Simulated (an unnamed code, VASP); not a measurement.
## One calculation of TiNi, two programs

INCAR

```
SYSTEM = TiNi
  PREC = Accurate
  ENCUT = 520
  EDIFF = 1E-6
  ISMEAR = -1
  SIGMA = 0.05
  LREAL = .False.
  LASPH = .True.
  NELM = 150
  ALGO = Normal
  ISIF = 2
  LWAVE = .False.
  LCHARG = .False.
  ISPIN = 2
  MAGMOM = 1 1 1 1
  LORBIT = 11
  LMAXMIX = 4
  GGA = PS
  NBANDS = 34
```

File KPOINTS:

```
Automatic mesh
0
Gamma
  7 7 7
  0 0 0
```

The input POSCAR:

```
TiNi
1.0
    3.8722405308      0.0000000000      0.0000000000
    0.0000000000      3.8722405308      0.0000000000
    0.0000000000      0.0000000000      3.6841008821
Ni Ti
2 2
Direct
    0.0000000000      0.0000000000      0.0000000000
    0.5000000000      0.5000000000      0.0000000000
    0.5000000000      0.0000000000      0.5191990000
    0.0000000000      0.5000000000      0.4808010000
```

File input.yaml:

```yaml
crystal:
  lattice:
    - [3.8722405308, 0.0, 0.0]
    - [0.0, 3.8722405308, 0.0]
    - [0.0, 0.0, 3.6841008821]
  atoms:
    - { symbol: Ni, position: [0.0, 0.0, 0.0], spin: 1.0 }
    - { symbol: Ni, position: [0.5, 0.5, 0.0], spin: 1.0 }
    - { symbol: Ti, position: [0.5, 0.0, 0.519199], spin: 1.0 }
    - { symbol: Ti, position: [0.0, 0.5, 0.480801], spin: 1.0 }
hamiltonian:
  xc: pbesol
  pseudopotentials: { kind: paw }
magnetization:
  spin_polarized: true
kpoints:
  mp_grid: { grid: [7, 7, 7] }
scf:
  occupations: { method: fermi_dirac, width: 0.05 }
output:
  forces: true
  stress: true
  eigenvalues: true
  write_density: true
  write_potential: true
  elf: true
  volumetric_format: npy
```

Alike in both runs: task single point; functional PBEsol; k mesh 7 × 7 × 7; occupations fermi-dirac, width 0.05 eV; collinear spin.

```csv
,VASP,unnamed code
version,VASP 6.6.1,unnamed code
potentials or method,"VASP PAW PBE potentials, release 64 (Ni, Ti_sv)",unnamed-code PAW
plane-wave cutoff (eV),520,420
valence electrons in the cell,44,60
```

```tsv
	VASP	unnamed code	unnamed code less VASP
gap on the k mesh at the Fermi level (eV)	none	none	-
pressure (GPa)	-10.5	-10.6	-0.03
traceless stress, the component that is largest in VASP (GPa)	-2.98	-2.88	+0.101
rms of the force components (eV/Å)	0.024	0.026	+0.0016
net moment per atom (μB)	0.00	0.00	0.000
```

VASP's potentials were made for PBE, not for PBEsol. Atom by atom the forces differ by 0.002 eV/Å (rms over components). A gap of «none» marks a metal or a gap that the smearing closes. VASP's potentials hold 44 valence electrons a cell and the unnamed code's 60, so a difference there can come from the potentials and not from the codes.

Cost of the runs:

|  | VASP | unnamed code |
| --- | --- | --- |
| wall time | not given | 20 s |
| run on | 1 core | 1 thread |
| processor | Intel Xeon 6975P-C (Granite Rapids) | Intel Xeon at 2.3 GHz |
| launch command | `mpirun -np 1 vasp_std > vasp.out` | `dft run input.yaml --threads 1 --pin off --max-ram 3584MiB --backend cpu --events-out ev --progress --plain --runs-dir out` |

Each run was timed once on a host shared with other jobs, which can slow it. A run may also have computed things that aren't shown. The unnamed code was a development build. These times show the scale of the cost.
